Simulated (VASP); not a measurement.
# MgO (Fm-3m) in VASP: further runs

Runs on MgO. Level: PBE. Tasks: single point.

All numbers are computed with VASP 6.6.1; they aren't measurements. Logs are shortened: lines on timing, memory, paths and dates and some standing lists are left out, and cuts for length are marked.

## Step 1: The cell of the first run

Symmetry: Fm-3m, No. 225, cubic system. Conventional cell: a = 4.122 Å, b = 4.122 Å, c = 4.122 Å, α = 90.00°, β = 90.00°, γ = 90.00°. Mg (site symmetry m-3m) has 6 O at 2.06 Å within 2.7 Å. O (site symmetry m-3m) has 6 Mg at 2.06 Å within 2.7 Å.

## Step 2: Single point, PBE (8.75 Å³/atom)

File INCAR:

```
SYSTEM = MgO
PREC = Accurate
ENCUT = 600
EDIFF = 1E-6
ISMEAR = 0
SIGMA = 0.02
LREAL = .FALSE.
LASPH = .TRUE.
NELM = 120
ALGO = Normal
ISIF = 2
LWAVE = .FALSE.
LCHARG = .FALSE.
GGA = PE
NBANDS = 11
GGA_COMPAT = .FALSE.
```

File KPOINTS:

```
Automatic mesh
0
G
  10 10 10
  0 0 0
```

File POSCAR:

```
MgO
1.0
    0.0000000000      2.0610306655      2.0610306655
    2.0610306655      0.0000000000      2.0610306655
    2.0610306655      2.0610306655      0.0000000000
Mg O
1 1
Direct
    0.0000000000      0.0000000000      0.0000000000
    0.5000000000      0.5000000000      0.5000000000
```

Potentials or basis: VASP PAW PBE potentials, release 64 (Mg, O).

Started as:

```sh
> cat potpaw_PBE.64/Mg/POTCAR potpaw_PBE.64/O/POTCAR > POTCAR
> mpirun -np 1 vasp_std > vasp.out
```

OUTCAR:

```text
SYSTEM = MgO
   PREC = Accurate
   ENCUT = 600
   EDIFF = 1E-6
   ISMEAR = 0
   LREAL = .FALSE.
   LASPH = .TRUE.
   NELM = 120
   ISIF = 2
   GGA = PE

 ion  position               nearest neighbor table
   1  0.000  0.000  0.000-   2 2.06   2 2.06   2 2.06   2 2.06   2 2.06   2 2.06
   2  0.500  0.500  0.500-   1 2.06   1 2.06   1 2.06   1 2.06   1 2.06   1 2.06

  LATTYP: Found a face centered cubic cell.
 ALAT       =     4.1220613310

  Lattice vectors:

 A1 = (   0.0000000000,   2.0610306655,   2.0610306655)
 A2 = (   2.0610306655,   0.0000000000,   2.0610306655)
 A3 = (   2.0610306655,   2.0610306655,   0.0000000000)

Analysis of symmetry for initial positions (statically):
=====================================================================
 Subroutine PRICEL returns:
 Original cell was already a primitive cell.

 Routine SETGRP: Setting up the symmetry group for a
 face centered cubic supercell.

 Subroutine GETGRP returns: Found 48 space group operations
 (whereof 48 operations were pure point group operations)
 out of a pool of 48 trial point group operations.

The static configuration has the point symmetry O_h .

Analysis of symmetry for dynamics (positions and initial velocities):
=====================================================================
 Subroutine PRICEL returns:
 Original cell was already a primitive cell.

 Routine SETGRP: Setting up the symmetry group for a
 face centered cubic supercell.

 Subroutine GETGRP returns: Found 48 space group operations
 (whereof 48 operations were pure point group operations)
 out of a pool of 48 trial point group operations.

The dynamic configuration has the point symmetry O_h .

 Subroutine INISYM returns: Found 48 space group operations
 (whereof 48 operations are pure point group operations),
 and found     1 'primitive' translations

----------------------------------------------------------------------------------------

                                     Primitive cell

  volume of cell :      17.5099

  direct lattice vectors                    reciprocal lattice vectors
     0.000000000  2.061030666  2.061030666    -0.242597070  0.242597070  0.242597070
     2.061030666  0.000000000  2.061030666     0.242597070 -0.242597070  0.242597070
     2.061030666  2.061030666  0.000000000     0.242597070  0.242597070 -0.242597070

  length of vectors
     2.914737520  2.914737520  2.914737520     0.420190450  0.420190450  0.420190450

  position of ions in fractional coordinates (direct lattice)
     0.000000000  0.000000000  0.000000000
     0.500000000  0.500000000  0.500000000

[... 85 lines left out ...]
   TEBEG  =    0.0;   TEEND  =   0.0 temperature during run
   PSTRESS=    0.0 pullay stress
   NELECT =       8.0000    total number of electrons
   NUPDOWN=      -1.0000    fix difference up-down
   EMIN   =  10.00;   EMAX   =-10.00  energy-range for DOS
   EFERMI =   0.00;   METHOD = LEGACY
   ISMEAR =     0;   SIGMA  =   0.02  broadening in eV -4-tet -1-fermi 0-gaus
   EFERMI_NEDOS =   21; number of points for ismear=-14 and -15
   IALGO  =     38    algorithm
   IMIX   =      4    mixing-type and parameters
     AMIX     =   0.40;   BMIX     =  1.00
     AMIX_MAG =   1.60;   BMIX_MAG =  1.00
  volume/ion in A,a.u.               =       8.75        59.08
  Fermi-wavevector in a.u.,A,eV,Ry     =   1.260890  2.382736 21.631119  1.589842
  Thomas-Fermi vector in A             =   2.394376
   LORBIT       =      0    0 simple, 1 ext, 2 COOP (PROOUT), +10 PAW based schemes
   GGA     = PE    functional components
   LHFCALC =     F    Hartree Fock is set to
   AEXX    =    0.0000 exact exchange contribution
   IVDW    =     0    specifies the selected vdW correction
   LEPSILON=     F    determine dielectric tensor
   LRPA    =     F    only Hartree local field effects (RPA)
 non-spin polarized calculation
 Gauss-broadening in eV      SIGMA  =   0.02
  energy-cutoff  :      600.00
  volume of cell :       17.51
 maximum number of plane-waves:       598
   NGX = 11   NGY = 11   NGZ = 11

 number of electron       7.9999997 magnetization

 Free energy of the ion-electron system (eV)
  ---------------------------------------------------
  ext. energy  EPLUGINS =         0.00000000
  ---------------------------------------------------
  free energy    TOTEN  =       -11.83570106 eV

  energy without entropy =      -11.83570106  energy(sigma->0) =      -11.83570106

 E-fermi :   3.8397     XC(G=0): -11.3894

 val. band max:        3.6890022082   @ k =   0.0000   0.0000   0.0000
 cond. band min:       9.0738320479   @ k =   0.0000   0.0000   0.0000
 fundamental gap:      5.3848298397
 Fermi energy:         3.8397271588

 k-point     1 :       0.0000    0.0000    0.0000
  band No.  band energies     occupation
      1     -13.9192      2.00000
      2       3.6890      2.00000
      3       3.6890      2.00000
      4       3.6890      2.00000
      5       9.0738      0.00000
      6      19.8570      0.00000
      7      19.8570      0.00000
      8      19.8570      0.00000
      9      23.9474      0.00000
     10      25.7999      0.00000
     11      25.7999      0.00000
[... 309 lines left out ...]
 k-point    24 :       0.4000    0.3000    0.0000
  band No.  band energies     occupation
      1     -12.5285      2.00000
      2      -0.1025      2.00000
      3       2.2898      2.00000
      4       2.5252      2.00000
      5      13.7708      0.00000
      6      14.2271      0.00000
      7      18.0008      0.00000
      8      22.7378      0.00000
      9      22.9570      0.00000
     10      29.3869      0.00000
     11      32.0024      0.00000

 [... further k-points ...]

------------------------ aborting loop because EDIFF is reached ----------------------------------------

  FORCE on cell =-STRESS in cart. coord.  units (eV):
  Direction    XX          YY          ZZ          XY          YZ          ZX
  --------------------------------------------------------------------------------------
  -------------------------------------------------------------------------------------
  Total        1.7610571      1.7610571      1.7610571      0.0000000      0.0000000      0.0000000
  in kB      161.1390017    161.1390017    161.1390017      0.0000000      0.0000000      0.0000000
  external PRESSURE =     161.1390017 kB  Pullay stress =       0.0000000 kB

 VOLUME and BASIS-vectors are now :
 -----------------------------------------------------------------------------
  energy-cutoff  :      600.00
  volume of cell :       17.51
      direct lattice vectors                 reciprocal lattice vectors
     0.000000000  2.061030666  2.061030666    -0.242597070  0.242597070  0.242597070
     2.061030666  0.000000000  2.061030666     0.242597070 -0.242597070  0.242597070
     2.061030666  2.061030666  0.000000000     0.242597070  0.242597070 -0.242597070

 POSITION                                       TOTAL-FORCE (eV/Angst)
 -----------------------------------------------------------------------------------
      0.00000      0.00000      0.00000        -0.000000     -0.000000      0.000000
      2.06103      2.06103      2.06103         0.000000      0.000000     -0.000000
 -----------------------------------------------------------------------------------
    total drift:                               -0.000000     -0.000000      0.000000

  FREE ENERGIE OF THE ION-ELECTRON SYSTEM (eV)
  ---------------------------------------------------
  free  energy   TOTEN  =       -11.8357010586 eV

  energy  without entropy=      -11.8357010586  energy(sigma->0) =      -11.83570106
```

stdout:

```text
POSCAR found type information on POSCAR MgO
 POSCAR found :  2 types and       2 ions
 scaLAPACK will be used
 LDA part: xc-table for (Slater+PW92), standard interpolation
 POSCAR, INCAR and KPOINTS ok, starting setup
 FFT: planning ... GRIDC
 FFT: planning ... GRID_SOFT
 FFT: planning ... GRID
 WAVECAR not read
 entering main loop
```

Run time: 4.9 s. Hardware: 1 thread of Intel Xeon 8481C, shared host; peak memory 0.14 GiB.

What came out:

```
Free energy            : -11.8357 eV
Pressure               : 16.1 GPa
Band gap on the k mesh : 5.38 eV
```

Levels at points of the mesh, in eV from the valence-band top:
| k point | band 2 | band 3 | band 4 | band 5 | band 6 | band 7 |
| --- | --- | --- | --- | --- | --- | --- |
| (0.00, 0.00, 0.00) | 0.00 | 0.00 | 0.00 | 5.38 | 16.17 | 16.17 |
| (0.50, 0.00, 0.00) | -4.91 | -0.73 | -0.73 | 8.32 | 13.36 | 16.99 |
| (0.50, 0.50, 0.00) | -4.36 | -1.44 | -1.44 | 9.19 | 10.70 | 13.81 |

Caveat: the cell stands under pressure. Expect the measured gap to be larger: semilocal functionals such as PBE lack the derivative discontinuity.

## Step 3: Single point, PBE (9.33 Å³/atom)

This run uses another cell than the first one, of 9.33 Å³/atom.

File INCAR:

```
SYSTEM = MgO
PREC = Accurate
ENCUT = 600
EDIFF = 1E-6
ISMEAR = 0
SIGMA = 0.02
LREAL = .False.
LASPH = .True.
NELM = 120
ALGO = Normal
ISIF = 2
LWAVE = .False.
LCHARG = .True.
GGA = PE
LELF = .True.
LVHAR = .True.
NBANDS = 11
GGA_COMPAT = .False.
```

File KPOINTS:

```
regular mesh
0
Gamma
  10 10 10
  0 0 0
```

File POSCAR:

```
MgO
1.0
    0.0000000000      2.1053674337      2.1053674337
    2.1053674337      0.0000000000      2.1053674337
    2.1053674337      2.1053674337      0.0000000000
Mg O
1 1
Direct
    0.0000000000      0.0000000000      0.0000000000
    0.5000000000      0.5000000000      0.5000000000
```

Potentials or basis: VASP PAW PBE potentials, release 64 (Mg, O).

Started as:

```sh
> cat potpaw_PBE.64/Mg/POTCAR potpaw_PBE.64/O/POTCAR > POTCAR
> mpirun -np 1 vasp_std > vasp.out
```

OUTCAR:

```text
SYSTEM = MgO
   PREC = Accurate
   ENCUT = 600
   EDIFF = 1E-6
   ISMEAR = 0
   LREAL = .False.
   LASPH = .True.
   NELM = 120
   ISIF = 2
   GGA = PE

 ion  position               nearest neighbor table
   1  0.000  0.000  0.000-   2 2.11   2 2.11   2 2.11   2 2.11   2 2.11   2 2.11
   2  0.500  0.500  0.500-   1 2.11   1 2.11   1 2.11   1 2.11   1 2.11   1 2.11

  LATTYP: Found a face centered cubic cell.
 ALAT       =     4.2107348674

  Lattice vectors:

 A1 = (   0.0000000000,   2.1053674337,   2.1053674337)
 A2 = (   2.1053674337,   0.0000000000,   2.1053674337)
 A3 = (   2.1053674337,   2.1053674337,   0.0000000000)

Analysis of symmetry for initial positions (statically):
=====================================================================
 Subroutine PRICEL returns:
 Original cell was already a primitive cell.

 Routine SETGRP: Setting up the symmetry group for a
 face centered cubic supercell.

 Subroutine GETGRP returns: Found 48 space group operations
 (whereof 48 operations were pure point group operations)
 out of a pool of 48 trial point group operations.

The static configuration has the point symmetry O_h .

Analysis of symmetry for dynamics (positions and initial velocities):
[... 173 lines left out ...]
      6      18.9997      0.00000
      7      18.9997      0.00000
      8      18.9997      0.00000
      9      22.9177      0.00000
     10      24.6943      0.00000
     11      24.6943      0.00000
[... 309 lines left out ...]
 k-point    24 :       0.4000    0.3000    0.0000
  band No.  band energies     occupation
      1     -12.8359      2.00000
      2      -0.3857      2.00000
      3       1.8881      2.00000
      4       2.1070      2.00000
      5      12.7749      0.00000
      6      13.3770      0.00000
      7      16.8057      0.00000
      8      21.3839      0.00000
      9      21.5904      0.00000
     10      28.0928      0.00000
     11      30.1892      0.00000

 [... further k-points ...]

------------------------ aborting loop because EDIFF is reached ----------------------------------------

  FORCE on cell =-STRESS in cart. coord.  units (eV):
  Direction    XX          YY          ZZ          XY          YZ          ZX
  --------------------------------------------------------------------------------------
  -------------------------------------------------------------------------------------
  Total        0.4490846      0.4490846      0.4490846     -0.0000000     -0.0000000      0.0000000
  in kB       38.5500627     38.5500627     38.5500627     -0.0000000     -0.0000000      0.0000000
  external PRESSURE =      38.5500627 kB  Pullay stress =       0.0000000 kB

 VOLUME and BASIS-vectors are now :
 -----------------------------------------------------------------------------
  energy-cutoff  :      600.00
  volume of cell :       18.66
      direct lattice vectors                 reciprocal lattice vectors
     0.000000000  2.105367434  2.105367434    -0.237488237  0.237488237  0.237488237
     2.105367434  0.000000000  2.105367434     0.237488237 -0.237488237  0.237488237
     2.105367434  2.105367434  0.000000000     0.237488237  0.237488237 -0.237488237

 POSITION                                       TOTAL-FORCE (eV/Angst)
 -----------------------------------------------------------------------------------
      0.00000      0.00000      0.00000         0.000000      0.000000      0.000000
      2.10537      2.10537      2.10537        -0.000000      0.000000     -0.000000
 -----------------------------------------------------------------------------------
    total drift:                               -0.000000     -0.000000      0.000000

  FREE ENERGIE OF THE ION-ELECTRON SYSTEM (eV)
  ---------------------------------------------------
  free  energy   TOTEN  =       -11.9084385084 eV

  energy  without entropy=      -11.9084385084  energy(sigma->0) =      -11.90843851
```

It took 6.3 s on 1 thread of Intel Xeon 8481C, shared host; peak memory 0.14 GiB.

Results:

- Free energy: -11.9084 eV
- Pressure: 3.9 GPa
- Band gap on the k mesh: 4.74 eV

Caveat: the cell stands under pressure. Expect the measured gap to be larger: semilocal functionals such as PBE lack the derivative discontinuity.
